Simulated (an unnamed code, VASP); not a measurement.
# Two plane-wave programs on KGeO

```xyz
3
Lattice="3.9395 0.0000 0.0000 -1.9697 3.4117 0.0000 0.0000 0.0000 5.9001" Properties=species:S:1:pos:R:3 pbc="T T T"
K     0.0000    0.0000    1.4682
Ge    0.0000    0.0000    3.6456
O     0.0000    0.0000    5.6391
```

Alike in both runs: task relaxation of cell and atoms; functional PBE; k mesh 6 × 6 × 4; occupations gaussian, width 0.1 eV; no spin polarisation.

|  | VASP | unnamed code |
| --- | --- | --- |
| version | VASP 6.6.1 | unnamed code |
| potentials or method | VASP PAW PBE potentials, release 64 (K_sv, Ge_d, O), cutoff 600 eV | scalar-relativistic, plane waves, PAW |
| valence electrons in the cell | 29 | 29 |

|  | VASP | unnamed code | unnamed code less VASP |
| --- | --- | --- | --- |
| gap on the k mesh at the Fermi level, each at its own relaxed structure (eV) | none | none | - |
| relaxed volume (Å³/atom) | 31.87 | 31.81 | -0.066 |
| relaxed cell length with the largest relative difference (Å) | 7.224 | 7.218 | -0.0063 |

A gap of «none» marks a metal or a gap that the smearing closes.

Noted on VASP's run: the volume moved by over 15 %.

Time and hardware:

- unnamed code: 77 s of wall time on 1 thread of an AMD EPYC 7R43 (Zen 3), started by `dft run input.yaml --threads 1 --pin off --max-ram 2048MiB --backend cpu --events-out ev --progress --plain --runs-dir out`.

Each run was timed once on a shared host, so it is rough. The unnamed code's time covers its whole relaxation, of 13 steps. The unnamed code was a development build. These times show the scale of the cost.
